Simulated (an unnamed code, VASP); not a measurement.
**Two plane-wave programs on CdTe**

```
Cd Te
1.0
     0.02056    3.32235    3.29893
     3.32235    0.02056    3.29893
     3.34290    3.34290    0.00000
Cd Te
1 1
Direct
  0.00114 0.00114 0.99886
  0.24886 0.24886 0.25114
```

Change from the starting cell: strained cell.

Alike in both runs: functional PBE; k mesh 8 × 8 × 8; occupations gaussian, width 0.02 eV; no spin polarisation.

The unnamed code relaxed the structure, and its values are those at the end. VASP's run is a single point on that final structure, the one shown.

|  | VASP | unnamed code |
| --- | --- | --- |
| version | VASP 6.6.1 | unnamed code |
| potentials or method | VASP PAW PBE potentials, release 64 (Cd, Te), cutoff 500 eV | scalar-relativistic, plane waves, PAW |
| valence electrons in the cell | 18 | 36 |

```tsv
	VASP	unnamed code	unnamed code less VASP
gap on the k mesh at the Fermi level (eV)	0.55	0.55	+0.001
least direct gap on the mesh (eV)	0.55	0.55	+0.001
pressure (GPa)	-0.1	-0.2	-0.10
```

VASP's potentials hold 18 valence electrons a cell and the unnamed code's 36, so a difference there can come from the potentials and not from the codes. The unnamed code's warnings: stress scf threshold loose.

Spin-orbit coupling is off throughout.

How long it took:

- unnamed code: 11 s of wall time on 4 threads of an Intel Xeon Platinum 8259CL (Skylake/Cascade Lake), started by `dft run input.yaml --threads 4 --pin off --max-ram 10240MiB --backend cpu --events-out ev --progress --plain --runs-dir out`.

Each run was timed once on a shared host, so it is rough. The unnamed code's time covers its whole relaxation, of 2 steps. The unnamed code was a development build. These times show the scale of the cost.
